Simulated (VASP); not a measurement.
# Au: single point with PBE

Au:

```
CELL_PARAMETERS angstrom
-1.66334 1.66334 1.66334
1.66334 -1.66334 1.66334
1.66334 1.66334 -1.66334
ATOMIC_POSITIONS crystal
Au 0.00000 0.00000 0.00000
```

This isn't the form of Au at room conditions, which is fcc.

```yaml
Program: VASP 6.6.1
Task: single point
Functional: PBE
Potentials_or_basis: VASP PAW PBE potentials, release 64 (Au)
Cutoff: 500 eV
k_mesh: 18 × 18 × 18
Occupations: gaussian, width 0.1 eV
Spin: no spin polarisation
```

```yaml
Pressure: -3.2 GPa
Band_gap_on_the_k_mesh: zero (an odd number of electrons rules out a gap without spin polarisation)
```

Levels at points of the mesh, in eV from the Fermi level:
```tsv
k point	band 1	band 2	band 3	band 4	band 5	band 6	band 7	band 8	band 9	band 10
(0.00, 0.00, 0.00)	-9.13	-4.54	-4.54	-4.54	-2.83	-2.83	16.42	16.42	16.42	22.89
(0.50, 0.00, 0.00)	-6.65	-5.50	-2.97	-2.67	-1.49	-0.37	3.07	12.26	13.32	20.67
(0.50, 0.50, 0.50)	-6.24	-6.24	-1.82	-1.82	-1.82	6.16	6.16	6.16	8.77	15.13
```

It took 20 s on 1 thread of Intel Xeon 8481C (shared host), peak memory 0.17 GiB.

Caveat: the cell stands under tension; spin-orbit coupling is left out, which moves the levels of the heavy elements.
